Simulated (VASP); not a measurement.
# Ir (Fm-3m) in VASP: single point with LDA

Aim: the single point of Ir with LDA.

Everything below comes from runs of VASP 6.6.1. Logs are shortened: lines on timing, memory, paths and dates and some standing lists are left out, and cuts for length are marked.

### 1 The cell of the first run

The structure is cubic, space group Fm-3m (No. 225). The conventional cell has a = 3.764 Å, b = 3.764 Å, c = 3.764 Å, α = 90.00°, β = 90.00°, γ = 90.00°. Within 3.5 Å of Ir (site symmetry m-3m) lie 12 Ir at 2.66 Å.

### 2 Single point, LDA (13.33 Å³/atom)

File INCAR:

```
SYSTEM = Ir
PREC = Accurate ; ENCUT = 560
EDIFF = 1E-6 ; ISMEAR = 0
SIGMA = 0.05 ; LREAL = .FALSE.
LASPH = .TRUE. ; NELM = 120
ALGO = Normal ; ISIF = 2
LWAVE = .FALSE. ; LCHARG = .FALSE.
GGA = CA ; NBANDS = 14
GGA_COMPAT = .FALSE.
```

File KPOINTS:

```
Automatic mesh
0
G
  18 18 18
  0 0 0
```

File POSCAR:

```
Ir
1.0
    0.0000000000      1.8817618273      1.8817618273
    1.8817618273      0.0000000000      1.8817618273
    1.8817618273      1.8817618273      0.0000000000
Ir
1
Direct
    0.0000000000      0.0000000000      0.0000000000
```

Potentials or basis: VASP PAW LDA potentials, release 64 (Ir_sv_GW).

Started as:

```console
> cat potpaw_LDA.64/Ir_sv_GW/POTCAR > POTCAR
> mpirun -np 1 vasp_std > vasp.out
```

OUTCAR:

```text
SYSTEM = Ir
   PREC = Accurate
   ENCUT = 560
   EDIFF = 1E-6
   ISMEAR = 0
   LREAL = .FALSE.
   LASPH = .TRUE.
   NELM = 120
   ISIF = 2
   GGA = CA

 ion  position               nearest neighbor table
   1  0.000  0.000  0.000-

  LATTYP: Found a face centered cubic cell.
 ALAT       =     3.7635236546

  Lattice vectors:

 A1 = (   0.0000000000,   1.8817618273,   1.8817618273)
 A2 = (   1.8817618273,   0.0000000000,   1.8817618273)
 A3 = (   1.8817618273,   1.8817618273,   0.0000000000)

Analysis of symmetry for initial positions (statically):
=====================================================================
 Subroutine PRICEL returns:
 Original cell was already a primitive cell.

 Routine SETGRP: Setting up the symmetry group for a
 face centered cubic supercell.

 Subroutine GETGRP returns: Found 48 space group operations
 (whereof 48 operations were pure point group operations)
 out of a pool of 48 trial point group operations.

The static configuration has the point symmetry O_h .

Analysis of symmetry for dynamics (positions and initial velocities):
=====================================================================
 Subroutine PRICEL returns:
 Original cell was already a primitive cell.

 Routine SETGRP: Setting up the symmetry group for a
 face centered cubic supercell.

 Subroutine GETGRP returns: Found 48 space group operations
 (whereof 48 operations were pure point group operations)
 out of a pool of 48 trial point group operations.

The dynamic configuration has the point symmetry O_h .

 Subroutine INISYM returns: Found 48 space group operations
 (whereof 48 operations are pure point group operations),
 and found     1 'primitive' translations

----------------------------------------------------------------------------------------

                                     Primitive cell

  volume of cell :      13.3267

  direct lattice vectors                    reciprocal lattice vectors
     0.000000000  1.881761827  1.881761827    -0.265708440  0.265708440  0.265708440
     1.881761827  0.000000000  1.881761827     0.265708440 -0.265708440  0.265708440
     1.881761827  1.881761827  0.000000000     0.265708440  0.265708440 -0.265708440

  length of vectors
     2.661213097  2.661213097  2.661213097     0.460220518  0.460220518  0.460220518

  position of ions in fractional coordinates (direct lattice)
     0.000000000  0.000000000  0.000000000

  ion indices of the primitive-cell ions
   primitive index   ion index
                 1           1

----------------------------------------------------------------------------------------

 KPOINTS: Automatic mesh

Automatic generation of k-mesh.
 Grid dimensions read from file:
 generate k-points for:   18   18   18

 Generating k-lattice:

  Cartesian coordinates                     Fractional coordinates (reciprocal lattice)
    -0.014761580  0.014761580  0.014761580     0.055555556  0.000000000  0.000000000
     0.014761580 -0.014761580  0.014761580     0.000000000  0.055555556  0.000000000
     0.014761580  0.014761580 -0.014761580     0.000000000  0.000000000  0.055555556

  Length of vectors
     0.025567807  0.025567807  0.025567807

  Shift w.r.t. Gamma in fractional coordinates (k-lattice)
     0.000000000  0.000000000  0.000000000

 Subroutine IBZKPT returns following result:
 ===========================================

 Found    195 irreducible k-points:

 Following reciprocal coordinates:
            Coordinates               Weight
  0.000000  0.000000  0.000000      1.000000
  0.055556  0.000000  0.000000      8.000000
  0.111111  0.000000  0.000000      8.000000
  0.166667  0.000000  0.000000      8.000000
  0.222222  0.000000  0.000000      8.000000
  0.277778  0.000000  0.000000      8.000000
[... 16 lines left out ...]
 -0.277778  0.055556  0.000000     24.000000
 -0.222222  0.055556  0.000000     24.000000
 [... further k-points ...]
   k-points           NKPTS =    195   k-points in BZ     NKDIM =    195   number of bands    NBANDS=     14
   number of dos      NEDOS =    301   number of ions     NIONS =      1
   total plane-waves  NPLWV =  13824
   dimension x,y,z NGX =    24 NGY =   24 NGZ =   24
   dimension x,y,z NGXF=    48 NGYF=   48 NGZF=   48
   ions per type =               1
   NGX,Y,Z   is equivalent  to a cutoff of  14.99, 14.99, 14.99 a.u.
   NGXF,Y,Z  is equivalent  to a cutoff of  29.99, 29.99, 29.99 a.u.
 SYSTEM =  Ir
   PREC   = accura    normal or accurate (medium, high low for compatibility)
   ISTART =      0    job   : 0-new  1-cont  2-samecut
   ICHARG =      2    charge: 1-file 2-atom 10-const
   ISPIN  =      1    spin polarized calculation?
   LNONCOLLINEAR =      F non collinear calculations
   LSORBIT =      F    spin-orbit coupling
   LASPH  =      T    aspherical Exc in radial PAW
   ENCUT  =  560.0 eV  41.16 Ry    6.42 a.u.   5.13  5.13  5.13*2*pi/ulx,y,z
   NELM   =    120;   NELMIN=  2; NELMDL= -5     # of ELM steps
   EDIFF  = 0.1E-05   stopping-criterion for ELM
   LREAL  =      F    real-space projection
   EDIFFG = 0.1E-04   stopping-criterion for IOM
   NSW    =      0    number of steps for IOM
   IBRION =     -1    ionic relax: 0-MD 1-quasi-New 2-CG
   NFREE  =      0    steps in history (QN), initial steepest desc. (CG)
   ISIF   =      2    stress and relaxation
   ISYM   =      2    0-nonsym 1-usesym 2-fastsym
   POTIM  = 0.5000    time-step for ionic-motion
   TEBEG  =    0.0;   TEEND  =   0.0 temperature during run
   PSTRESS=    0.0 pullay stress
   NELECT =      17.0000    total number of electrons
   NUPDOWN=      -1.0000    fix difference up-down
   EMIN   =  10.00;   EMAX   =-10.00  energy-range for DOS
   EFERMI =   0.00;   METHOD = LEGACY
   ISMEAR =     0;   SIGMA  =   0.05  broadening in eV -4-tet -1-fermi 0-gaus
   EFERMI_NEDOS =   21; number of points for ismear=-14 and -15
   IALGO  =     38    algorithm
   IMIX   =      4    mixing-type and parameters
     AMIX     =   0.40;   BMIX     =  1.00
     AMIX_MAG =   1.60;   BMIX_MAG =  1.00
  volume/ion in A,a.u.               =      13.33        89.93
  Fermi-wavevector in a.u.,A,eV,Ry     =   1.775483  3.355176 42.890181  3.152339
  Thomas-Fermi vector in A             =   2.841268
   LORBIT       =      0    0 simple, 1 ext, 2 COOP (PROOUT), +10 PAW based schemes
   GGA     = CA    functional components
   LHFCALC =     F    Hartree Fock is set to
   AEXX    =    0.0000 exact exchange contribution
   IVDW    =     0    specifies the selected vdW correction
   LEPSILON=     F    determine dielectric tensor
   LRPA    =     F    only Hartree local field effects (RPA)
 non-spin polarized calculation
 Gauss-broadening in eV      SIGMA  =   0.05
  energy-cutoff  :      560.00
  volume of cell :       13.33
 maximum number of plane-waves:       412
 NGX is ok and might be reduce to    24

 number of electron      17.0000000 magnetization

 Free energy of the ion-electron system (eV)
  ---------------------------------------------------
  ext. energy  EPLUGINS =         0.00000000
  ---------------------------------------------------
  free energy    TOTEN  =       -10.87711987 eV

  energy without entropy =      -10.87586176  energy(sigma->0) =      -10.87649082

 E-fermi :  13.9000     XC(G=0): -15.1687

 val. band max:       13.8902274151   @ k =   0.5000   0.2222   0.1111
 cond. band min:      13.9179048233   @ k =   0.3333   0.1111   0.0556
 fundamental gap:      0.0276774082
 Fermi energy:        13.9000259916

 k-point     1 :       0.0000    0.0000    0.0000
  band No.  band energies     occupation
      1     -78.8648      2.00000
      2     -35.4607      2.00000
      3     -35.4607      2.00000
      4     -35.4607      2.00000
      5       2.1322      2.00000
      6       9.5824      2.00000
      7       9.5824      2.00000
      8       9.5824      2.00000
      9      12.5705      2.00000
     10      12.5705      2.00000
     11      27.3102      0.00000
     12      33.1252      0.00000
     13      33.1252      0.00000
     14      33.1252      0.00000

 k-point     2 :       0.0556    0.0000    0.0000
  band No.  band energies     occupation
      1     -78.8619      2.00000
      2     -35.4914      2.00000
      3     -35.4648      2.00000
      4     -35.4648      2.00000
      5       2.2803      2.00000
      6       9.4998      2.00000
      7       9.6475      2.00000
      8       9.6475      2.00000
      9      12.5248      2.00000
     10      12.5248      2.00000
     11      27.5747      0.00000
     12      32.4776      0.00000
     13      33.3787      0.00000
     14      33.3787      0.00000

 k-point     3 :       0.1111    0.0000    0.0000
  band No.  band energies     occupation
      1     -78.8537      2.00000
      2     -35.5800      2.00000
      3     -35.4766      2.00000
      4     -35.4766      2.00000
      5       2.7076      2.00000
      6       9.2900      2.00000
      7       9.8181      2.00000
      8       9.8181      2.00000
      9      12.4241      2.00000
     10      12.4241      2.00000
     11      28.3009      0.00000
     12      31.1540      0.00000
     13      34.1192      0.00000
     14      34.1192      0.00000
[... 324 lines left out ...]
 k-point    23 :      -0.2778    0.0556    0.0000
  band No.  band energies     occupation
      1     -78.8055      2.00000
      2     -36.1050      2.00000
      3     -35.5829      2.00000
      4     -35.5393      2.00000
      5       4.9981      2.00000
      6       9.3032      2.00000
      7       9.9229      2.00000
      8      10.0346      2.00000
      9      12.7477      2.00000
     10      13.7753      1.99958
     11      26.5136      0.00000
     12      30.1172      0.00000
     13      36.0241      0.00000
     14      37.5252      0.00000

 k-point    24 :      -0.2222    0.0556    0.0000
  band No.  band energies     occupation
      1     -78.8202      2.00000
      2     -35.9398      2.00000
      3     -35.5580      2.00000
      4     -35.5147      2.00000
      5       4.4558      2.00000
      6       8.8816      2.00000
      7      10.0829      2.00000
      8      10.1779      2.00000
      9      12.2171      2.00000
     10      13.1774      2.00000
     11      27.8627      0.00000
     12      30.6920      0.00000
     13      36.0475      0.00000
     14      37.3683      0.00000

 [... further k-points ...]

------------------------ aborting loop because EDIFF is reached ----------------------------------------

  FORCE on cell =-STRESS in cart. coord.  units (eV):
  Direction    XX          YY          ZZ          XY          YZ          ZX
  --------------------------------------------------------------------------------------
  -------------------------------------------------------------------------------------
  Total        1.3670531      1.3670531      1.3670531      0.0000000      0.0000000      0.0000000
  in kB      164.3508760    164.3508760    164.3508760      0.0000000      0.0000000      0.0000000
  external PRESSURE =     164.3508760 kB  Pullay stress =       0.0000000 kB

 VOLUME and BASIS-vectors are now :
 -----------------------------------------------------------------------------
  energy-cutoff  :      560.00
  volume of cell :       13.33
      direct lattice vectors                 reciprocal lattice vectors
     0.000000000  1.881761827  1.881761827    -0.265708440  0.265708440  0.265708440
     1.881761827  0.000000000  1.881761827     0.265708440 -0.265708440  0.265708440
     1.881761827  1.881761827  0.000000000     0.265708440  0.265708440 -0.265708440

 POSITION                                       TOTAL-FORCE (eV/Angst)
 -----------------------------------------------------------------------------------
      0.00000      0.00000      0.00000         0.000000      0.000000      0.000000
 -----------------------------------------------------------------------------------
    total drift:                                0.000000     -0.000000     -0.000000

  FREE ENERGIE OF THE ION-ELECTRON SYSTEM (eV)
  ---------------------------------------------------
  free  energy   TOTEN  =       -10.8771198709 eV

  energy  without entropy=      -10.8758617610  energy(sigma->0) =      -10.87649082
```

It took 24 s on 1 thread of Intel Xeon Platinum 8488C (Sapphire Rapids), shared host; peak memory 0.17 GiB.

Results:

* Free energy: -10.8771 eV
* Pressure: 16.4 GPa
* Band gap on the k mesh: zero (an odd number of electrons rules out a gap without spin polarisation)

Levels at points of the mesh, in eV from the Fermi level:
| k point | band 6 | band 7 | band 8 | band 9 | band 10 | band 11 |
| --- | --- | --- | --- | --- | --- | --- |
| (0.00, 0.00, 0.00) | -4.32 | -4.32 | -4.32 | -1.33 | -1.33 | 13.41 |
| (0.50, 0.00, 0.00) | -4.43 | -4.43 | -0.88 | 0.98 | 0.98 | 7.89 |
| (0.50, 0.50, 0.00) | -8.07 | 0.97 | 1.62 | 1.62 | 1.72 | 11.38 |

Caveat: the cell stands under pressure; spin-orbit coupling is left out, which moves the levels of the heavy elements.

The gap in the log of VASP goes by the Fermi energy; the results here count the filled bands.